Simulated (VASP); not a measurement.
Here is a VASP 6.6.1 calculation.

The input INCAR:

```
SYSTEM = CuO
PREC = Accurate ; ENCUT = 820
EDIFF = 1E-6 ; ISMEAR = 0
SIGMA = 0.1 ; LREAL = .FALSE.
LASPH = .TRUE. ; NELM = 120
ALGO = Normal ; ISIF = 2
LWAVE = .FALSE. ; LCHARG = .FALSE.
GGA = PE ; NBANDS = 33
GGA_COMPAT = .FALSE.
```

KPOINTS

```
Automatic mesh
0
G
  8 7 16
  0 0 0
```

Contents of POSCAR:

```
CuO
1.0
    4.1792549719      0.0000000000      0.0000000000
    0.0001997764      5.1513320424      0.0000000000
    2.0896274859      0.0000000000      2.0804492500
Cu O
2 2
Direct
    0.5057500000      0.0018500000      0.5000000000
    1.0057500000      0.5018500000      0.5000000000
    0.5057615501      0.2518500000      0.9999768998
    0.5057384499      0.7518500000      0.0000231002
```

Potentials or basis: VASP PAW PBE potentials, release 64 (Cu_sv_GW, O).

Command:

```sh
$ cat potpaw_PBE.64/Cu_sv_GW/POTCAR potpaw_PBE.64/O/POTCAR > POTCAR
$ mpirun -np 1 vasp_std > vasp.out
```

**Question.** Estimate the band gap on the k mesh.

**Answer.** Zero (bands 25 and 26 overlap by 0.99 eV).

**Question.** Predict the pressure.

**Answer.** -0.6 GPa.

Caveat: semilocal functionals often make such compounds metallic where correlation or magnetic order opens a gap, which also shifts bond lengths. With open d or f shells a metallic result of PBE can be an artefact of self-interaction; +U or a hybrid may open a gap.

Time and hardware: the PBE single point behind this (4 atoms in its input) took 9.9 min on one MPI rank of Intel Xeon Platinum 8488C (Sapphire Rapids). The host was shared with other jobs, which can slow a run.
